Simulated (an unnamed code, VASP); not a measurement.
HgH3: VASP beside the unnamed code

```
CELL_PARAMETERS angstrom
0.00000 3.83797 3.83797
3.83797 0.00000 3.83797
3.83797 3.83797 0.00000
ATOMIC_POSITIONS crystal
Hg 0.25000 0.25000 0.25000
Hg 0.75000 0.75000 0.75000
H 0.19253 0.80747 0.80747
H 0.80747 0.19253 0.19253
H 0.80747 0.19253 0.80747
H 0.19253 0.80747 0.19253
H 0.80747 0.80747 0.19253
H 0.19253 0.19253 0.80747
```

Alike in both runs: task relaxation of cell and atoms; functional PBE; k mesh 4 × 4 × 4; occupations gaussian, width 0.1 eV; no spin polarisation.

|  | VASP | unnamed code |
| --- | --- | --- |
| version | VASP 6.6.1 | unnamed code |
| potentials or method | VASP PAW PBE potentials, release 64 (Hg, H), cutoff 600 eV | scalar-relativistic, plane waves, PAW |
| valence electrons in the cell | 30 | 46 |

```csv
,VASP,unnamed code,unnamed code less VASP
"gap on the k mesh at the Fermi level, each at its own relaxed structure (eV)",none,none,-
relaxed volume (Å³/atom),10.13,10.12,-0.003
relaxed cell length with the largest relative difference (Å),4.857,4.856,-0.0005
```

A gap of «none» marks a metal or a gap that the smearing closes. VASP's potentials hold 30 valence electrons a cell and the unnamed code's 46, so a difference there can come from the potentials and not from the codes.

Spin-orbit coupling is off throughout. Noted on VASP's run: the volume moved by over 15 %.

How long it took:

|  | VASP | unnamed code |
| --- | --- | --- |
| wall time | not given | 7.8 s |
| run on | 1 core | 1 thread |
| processor | Intel Xeon Platinum 8488C (Sapphire Rapids) | Intel Xeon Platinum 8488C (Sapphire Rapids) |
| launch command | `mpirun -np 1 vasp_std > vasp.out` | `dft run input.yaml --threads 1 --pin off --max-ram 2560MiB --backend cpu --events-out ev --progress --plain --runs-dir out` |

Each time is that of a single run on a host shared with other jobs, which can slow it. The unnamed code's time covers its whole relaxation, of 7 steps. The unnamed code was a development build.
